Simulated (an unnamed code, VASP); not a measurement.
**Mn in VASP and in the unnamed code**

```
Mn
1.0
     0.00000    1.74500    1.74500
    -1.74500    1.74500    0.00000
    -1.74500   -1.74500    3.49000
Mn
2
Direct
  0.00000 0.00000 0.00000
  0.00000 0.50000 0.50000
```

Alike in both runs: task single point; functional LDA; k mesh 15 × 15 × 15; occupations fermi-dirac, width 0.08 eV; no spin polarisation.

|  | VASP | unnamed code |
| --- | --- | --- |
| version | VASP 6.6.1 | unnamed code |
| potentials or method | VASP PAW LDA potentials, release 64 (Mn_pv) | PAW with the unnamed code's default frozen-core files, scalar-relativistic |
| plane-wave cutoff (eV) | 500 | 420 |
| valence electrons in the cell | 26 | 30 |

|  | VASP | unnamed code | unnamed code less VASP |
| --- | --- | --- | --- |
| pressure (GPa) | -15.2 | -15.5 | -0.20 |

LDA's correlation is that of Perdew and Zunger in VASP and of Perdew and Wang (1992) in the unnamed code. VASP's potentials hold 26 valence electrons a cell and the unnamed code's 30, so a difference there can come from the potentials and not from the codes.

Time and hardware:

- unnamed code: 15 s of wall time on 1 thread of an Arm Neoverse N1, started by `dft run input.yaml --threads 1 --pin off --max-ram 3072MiB --backend cpu --events-out ev --progress --plain --runs-dir out`.

Each run was timed once on a shared host, so it is rough. A time includes anything else that the run computed. The unnamed code was a development build.
